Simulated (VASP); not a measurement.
## AlGaN2: single point with PBE

AlGaN2:

```
CELL_PARAMETERS angstrom
2.92256 0.00000 0.00000
0.00000 2.92256 0.00000
0.00000 0.00000 4.13723
ATOMIC_POSITIONS crystal
Al 0.00000 0.00000 0.00000
N 0.00000 0.00000 0.50000
N 0.50000 0.50000 0.00000
Ga 0.50000 0.50000 0.50000
```

```json
{"Program": "VASP 6.6.1", "Task": "single point", "Functional": "PBE", "Potentials or basis": "VASP PAW PBE potentials, release 64 (Al, N, Ga_d)", "Cutoff": "600 eV", "k mesh": "6 × 6 × 4", "Occupations": "gaussian, width 0.01 eV", "Spin": "no spin polarisation"}
```

```yaml
Pressure: 7.5 GPa
Band_gap_on_the_k_mesh: 1.16 eV (least direct gap 2.31 eV)
```

Stress tensor (GPa, compression positive):
```
7.54 0.00 0.00
0.00 7.54 0.00
0.00 0.00 7.35
```

Levels at points of the mesh, in eV from the valence-band top:
| k point | band 11 | band 12 | band 13 | band 14 | band 15 | band 16 |
| --- | --- | --- | --- | --- | --- | --- |
| (0.00, 0.00, 0.00) | -0.29 | -0.29 | -0.29 | 2.02 | 4.35 | 6.34 |
| (0.50, 0.00, 0.00) | -3.60 | -1.25 | -0.15 | 7.27 | 7.34 | 8.55 |
| (0.50, 0.50, 0.00) | -2.97 | -2.97 | -2.84 | 1.16 | 3.81 | 6.54 |
| (0.00, 0.00, 0.50) | -1.93 | -1.55 | -1.55 | 5.47 | 6.69 | 7.30 |
| (0.50, 0.00, 0.50) | -1.02 | -0.09 | 0.00 | 5.28 | 5.39 | 9.68 |
| (0.50, 0.50, 0.50) | -5.25 | -4.58 | -3.95 | 5.85 | 7.21 | 10.03 |

It took 27 s on 1 thread of Intel Xeon 8259CL, on a shared host, peak memory 0.17 GiB.

Caveat: the cell stands under pressure. A k mesh can miss the band edges.
